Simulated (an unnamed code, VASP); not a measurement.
## Two plane-wave programs on Sn

```xyz
1
Lattice="3.1168 0.0000 0.0000 0.0000 3.1168 0.0000 0.0000 0.0000 3.1168" Properties=species:S:1:pos:R:3 pbc="T T T"
Sn    0.0000    0.0000    0.0000
```

Alike in both runs: task single point; functional LDA; k mesh 12 × 12 × 12; occupations fermi-dirac, width 0.1 eV; no spin polarisation.

|  | VASP | unnamed code |
| --- | --- | --- |
| version | VASP 6.6.1 | unnamed code |
| potentials or method | VASP PAW LDA potentials, release 64 (Sn_d), cutoff 520 eV | plane waves (420 eV) with PAW, scalar-relativistic |
| valence electrons in the cell | 14 | 14 |

```csv
,VASP,unnamed code,unnamed code less VASP
pressure (GPa),-4.8,-4.8,-0.01
```

LDA's correlation is that of Perdew and Zunger in VASP and of Perdew and Wang (1992) in the unnamed code.

Time and hardware:

- unnamed code: 0.85 s of wall time on 2 threads of an Arm Neoverse V2, started by `dft run input.yaml --threads 2 --pin off --max-ram 5120MiB --backend cpu --events-out ev --progress --plain --runs-dir out`.

Each time is that of a single run on a host shared with other jobs, which can slow it. A run may also have computed things that aren't shown. The unnamed code was a development build. These times show the scale of the cost.
